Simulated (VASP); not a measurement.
A run of VASP 6.6.1:

Contents of INCAR:

```
PREC     = Accurate       # precision mode
ENCUT    = 500            # plane-wave cutoff, eV
EDIFF    = 1E-6           # SCF threshold, eV
ISMEAR   = 0              # smearing method
SIGMA    = 0.1            # smearing width, eV
LREAL    = False          # projectors in reciprocal space
LASPH    = True           # aspherical terms in the spheres
NELM     = 200            # most SCF steps
ALGO     = Normal         # electronic algorithm
ISIF     = 2              # what is computed and relaxed
LWAVE    = False          # write WAVECAR
LCHARG   = False          # write CHGCAR
GGA      = PE             # functional
NBANDS   = 26             # bands
GGA_COMPAT= False        
LMAXMIX  = 6              # l up to which the mixer works
```

The input KPOINTS:

```
regular mesh
0
Gamma
  4 4 4
```

File POSCAR:

```
TmI4
1.0
    3.9389114271     -6.6671569956      0.0000000000
    3.9389114271      6.6671569956      0.0000000000
    0.0000000000      0.0000000000      5.2277176704
Tm I
1 4
Direct
    0.5000000000      0.5000000000      0.5000000000
    0.6180631733      0.8535048450      0.2043977829
    0.3819368267      0.1464951550      0.2043977829
    0.8535048450      0.6180631733      0.7956022171
    0.1464951550      0.3819368267      0.7956022171
```

Potentials or basis: VASP PAW PBE potentials, release 64 (Tm_3, I), 4f in core.

Launch:

```bash
$ cat potpaw_PBE.64/Tm_3/POTCAR potpaw_PBE.64/I/POTCAR > POTCAR
$ mpirun -np 1 vasp_std > vasp.out
```

Hardware: 1 thread of Intel(R) Xeon(R) Platinum 8488C (Sapphire Rapids) (shared host).

Q: Estimate the wall time of this run.

A: Run time: 110 s on 1 thread of Intel(R) Xeon(R) Platinum 8488C (Sapphire Rapids), on a shared host, peak memory 0.42 GiB. Counts: scf iterations 15, k points 21.
